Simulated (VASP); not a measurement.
Write the native input for VASP 6.6.1 that does the following.

| Property | Result |
| --- | --- |
| Task | single point |
| Functional | revPBE |
| Potentials or basis | VASP PAW PBE potentials, release 64 (Fe, O) |
| Cutoff | 600 eV |
| k mesh | 5 × 5 × 5 |
| Occupations | methfessel-paxton, width 0.15 eV |
| Spin | collinear spin, ferromagnetic start |
| Starting moments | [4.5, 0.0] μB |
| Dipole correction | no |
| Further INCAR settings | ALGO = Normal; EDIFF = 1e-06; NBANDS = 18 |

The structure of FeO lies in POSCAR:

```
FeO
1.0
    1.5188210000      0.8768917132      2.5195773333
   -1.5188210000      0.8768917132      2.5195773333
    0.0000000000     -1.7537834264      2.5195773333
Fe O
1 1
Direct
    0.0000000000      0.0000000000      0.0000000000
    0.5000000000      0.5000000000      0.5000000000
```

These files were run (other wordings do the same):

INCAR

```
  PREC = Accurate
  ENCUT = 600
  EDIFF = 1E-6
  ISMEAR = 1
  SIGMA = 0.15
  LREAL = F
  LASPH = T
  NELM = 200
  ALGO = Normal
  ISIF = 2
  LWAVE = F
  LCHARG = F
  ISPIN = 2
  MAGMOM = 4.5 0
  LORBIT = 11
  LMAXMIX = 4
  GGA = RE
  NBANDS = 18
  GGA_COMPAT = F
```

KPOINTS

```
regular mesh
0
Gamma
  5 5 5
```

Potentials or basis: VASP PAW PBE potentials, release 64 (Fe, O).

Run with:

```console
$ cat potpaw_PBE.64/Fe/POTCAR potpaw_PBE.64/O/POTCAR > POTCAR
$ mpirun -np 1 vasp_std > vasp.out
```

Results of the run:

- Pressure: 2.6 GPa
- Band gap on the k mesh: zero (filled and empty bands overlap)
- Net moment: 4.01 μB per cell
- Site moments: Fe +3.63; O +0.30 μB
- Valence electrons inside the program's atomic spheres: Fe 6.71; O 5.00

Caveat: the k points lie up to 0.51 Å⁻¹ apart, too coarse for converged energies and pressures of a metal; the PAW data sets were made with another functional, which shifts forces and pressure a little; a cell with one magnetic atom can't hold antiferromagnetic order, which such compounds often take; semilocal functionals often make such compounds metallic where correlation or magnetic order opens a gap, which also shifts bond lengths.

It took 24 s on 1 thread of AMD EPYC 7R43 64-Core Processor (Zen 3), with other jobs on the host, peak memory 0.14 GiB.
